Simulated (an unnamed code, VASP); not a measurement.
# One calculation of WSe2, two programs

```
W Se
1.0
     3.24864    0.00000    0.00000
    -1.62432    2.81340    0.00000
     0.00000    0.00000   23.62703
W Se
2 4
Direct
  0.66667 0.33333 0.13548
  0.33333 0.66667 0.86452
  0.33333 0.66667 0.20590
  0.66667 0.33333 0.93511
  0.33333 0.66667 0.06489
  0.66667 0.33333 0.79410
```

Alike in both runs: functional LDA; k mesh 12 × 12 × 2; occupations gaussian, width 0.02 eV; no spin polarisation.

The unnamed code relaxed the structure, and its values are those at the end. VASP's run is a single point on that final structure, the one shown.

|  | VASP | unnamed code |
| --- | --- | --- |
| version | VASP 6.6.1 | unnamed code |
| potentials or method | VASP PAW LDA potentials, release 64 (W_sv, Se) | scalar-relativistic, plane waves, PAW |
| plane-wave cutoff (eV) | 520 | 420 |
| valence electrons in the cell | 52 | 92 |

```csv
,VASP,unnamed code,unnamed code less VASP
gap on the k mesh at the Fermi level (eV),1.28,1.29,+0.008
least direct gap on the mesh (eV),1.69,1.68,-0.004
rms of the force components (eV/Å),0.049,0.000,-0.0486
```

LDA's correlation is that of Perdew and Zunger in VASP and of Perdew and Wang (1992) in the unnamed code. VASP's potentials hold 52 valence electrons a cell and the unnamed code's 92, so a difference there can come from the potentials and not from the codes. The unnamed code's warnings: xc potential rough in thin density.

Neither program's run includes spin-orbit coupling.

How long it took:

- unnamed code: 50 s of wall time on 2 threads of an Intel Xeon 6975P-C (Granite Rapids), started by `dft run input.yaml --threads 2 --pin off --max-ram 6144MiB --backend cpu --events-out ev --progress --plain --runs-dir out`.

Each time is that of a single run on a host shared with other jobs, which can slow it. The unnamed code's time covers its whole relaxation, of 7 steps. The unnamed code was a development build.
